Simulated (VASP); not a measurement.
Input of a VASP 6.6.1 run:

File INCAR:

```
SYSTEM = Al
  ALGO = Fast
  EDIFF = 1E-8
  ENCUT = 600
  GGA = RP
  IBRION = 6
  ISIF = 3
  ISMEAR = -1
  IVDW = 13
  LASPH = .TRUE.
  LCHARG = .FALSE.
  LREAL = .FALSE.
  LWAVE = .FALSE.
  NBANDS = 8
  NELM = 60
  NFREE = 2
  NSW = 1
  POTIM = 0.015
  PREC = Accurate
  SIGMA = 0.1
```

KPOINTS

```
k-points
0
G
  7 7 7
  0 0 0
```

Contents of POSCAR:

```
Al
1.0
    0.0000000000      2.0248050000      2.0248050000
    2.0248050000      0.0000000000      2.0248050000
    2.0248050000      2.0248050000      0.0000000000
Al
1
Direct
    0.0000000000      0.0000000000      0.0000000000
```

Potentials or basis: VASP PAW PBE potentials, release 64 (Al).

Launch:

```console
$ cat potpaw_PBE.64/Al/POTCAR > POTCAR
$ mpirun -np 1 vasp_std > vasp.out
```

Estimate the elastic constants C11, C12, C44.

117, 42, 104 GPa.

Estimate the Voigt bulk modulus.

67 GPa.

Estimate the dispersion energy per atom.

-0.655 eV.

Clamped-ion elastic tensor (GPa):
```
117  42  42   0   0   0
 42 117  42   0   0   0
 42  42 117   0   0   0
  0   0   0 104   0   0
  0   0   0   0 104   0
  0   0   0   0   0 104
```

Pressure term: the cell is under a tension of 5.5 GPa (a pressure of −5.5 GPa), the mean of the first three numbers on the first "in kB" line of OUTCAR. With IBRION = 6, VASP's tables follow a convention in which the nine constants of the upper-left block (C11, C12, …, C33) lack the cell's pressure, while stability, moduli and sound speeds follow from the slopes of stress against strain, which include it. So 5.5 GPa was taken from those nine, and the others, such as C44, are unchanged. That makes C11 117 GPa in place of 122, and the Voigt bulk modulus 67 GPa in place of 73.

Caveat: the k points lie up to 0.38 Å⁻¹ apart; the cell is under stress, which shifts elastic constants; the PAW data sets were made with another functional, which shifts forces and pressure a little.

Cost: the RPBE+D4 elastic-constant run behind this needed 46 s of wall time on one MPI rank of Intel Xeon 6975P-C (Granite Rapids). The host was shared, so the time is rough.
